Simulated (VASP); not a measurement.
Wanted: the native input for a VASP 6.6.1 run.

| Item | Value |
| --- | --- |
| Task | single point |
| Functional | HSE06 |
| Potentials or basis | VASP PAW PBE potentials, release 64 (Sn_d, Se) |
| Cutoff | 520 eV |
| k mesh | 4 × 4 × 4 |
| Occupations | fermi-dirac, width 0.02 eV |
| Spin | no spin polarisation |
| Dipole correction | no |
| Grid for exact exchange (PRECFOCK) | Normal |
| Further INCAR settings | ALGO = Normal; EDIFF = 1e-07; NBANDS = 20 |
| Share of exact exchange | 0.25 |
| Screening parameter | 0.2079 1/Å |

Crystal: SnSe2.

```
CELL_PARAMETERS angstrom
0.00000 3.40686 3.40686
3.40686 0.00000 3.40686
3.40686 3.40686 0.00000
ATOMIC_POSITIONS crystal
Sn 0.00000 0.00000 0.00000
Se 0.25000 0.25000 0.25000
Se 0.75000 0.75000 0.75000
```

The input as run:

POSCAR

```
SnSe2
1.0
    0.0000000000      3.4068553702      3.4068553702
    3.4068553702      0.0000000000      3.4068553702
    3.4068553702      3.4068553702      0.0000000000
Sn Se
1 2
Direct
    0.0000000000      0.0000000000      0.0000000000
    0.2500000000      0.2500000000      0.2500000000
    0.7500000000      0.7500000000      0.7500000000
```

INCAR.step1

```
PREC     = Accurate       # precision mode
ENCUT    = 520            # plane-wave cutoff, eV
EDIFF    = 1E-5           # SCF threshold, eV
ISMEAR   = -1             # smearing method
SIGMA    = 0.02           # smearing width, eV
LREAL    = False          # projectors in reciprocal space
LASPH    = True           # aspherical terms in the spheres
NELM     = 100            # most SCF steps
ALGO     = Normal         # electronic algorithm
ISIF     = 2              # what is computed and relaxed
LWAVE    = True           # write WAVECAR
LCHARG   = False          # write CHGCAR
NBANDS   = 20             # bands
GGA      = PE             # functional
```

INCAR.step2

```
PREC     = Accurate       # precision mode
ENCUT    = 520            # plane-wave cutoff, eV
EDIFF    = 1E-7           # SCF threshold, eV
ISMEAR   = -1             # smearing method
SIGMA    = 0.02           # smearing width, eV
LREAL    = False          # projectors in reciprocal space
LASPH    = True           # aspherical terms in the spheres
NELM     = 100            # most SCF steps
ALGO     = Normal         # electronic algorithm
ISIF     = 2              # what is computed and relaxed
LWAVE    = False          # write WAVECAR
LCHARG   = False          # write CHGCAR
GGA      = PE             # functional
LHFCALC  = True           # exact exchange
HFSCREEN = 0.2079         # screening, 1/A
PRECFOCK = Normal       
NBANDS   = 20             # bands
ISTART   = 1
```

KPOINTS

```
Automatic mesh
0
Gamma
  4 4 4
```

Potentials or basis: VASP PAW PBE potentials, release 64 (Sn_d, Se).

Command:

```bash
$ cat potpaw_PBE.64/Sn_d/POTCAR potpaw_PBE.64/Se/POTCAR > POTCAR
$ cp INCAR.step1 INCAR
$ mpirun -np 1 vasp_std > vasp.out
$ cp INCAR.step2 INCAR
$ mpirun -np 1 vasp_std > vasp.out
```

Results of the run:

| Quantity | Value |
| --- | --- |
| Pressure | -1.2 GPa |
| Band gap on the k mesh | zero (bands 13 and 14 overlap by 2.13 eV) |

Caveat: the k points lie up to 0.40 Å⁻¹ apart, too coarse for converged energies and pressures of a metal; the structure was generated, so it needn't be the stable form of SnSe2; the PAW data sets were made with another functional, which shifts forces and pressure a little; spin-orbit coupling is left out, which moves the levels of the heavy elements.

Run time: 34 min on 1 thread of AMD EPYC 7R13 Processor (Zen 3), with other jobs on the host, peak memory 0.3 GiB.
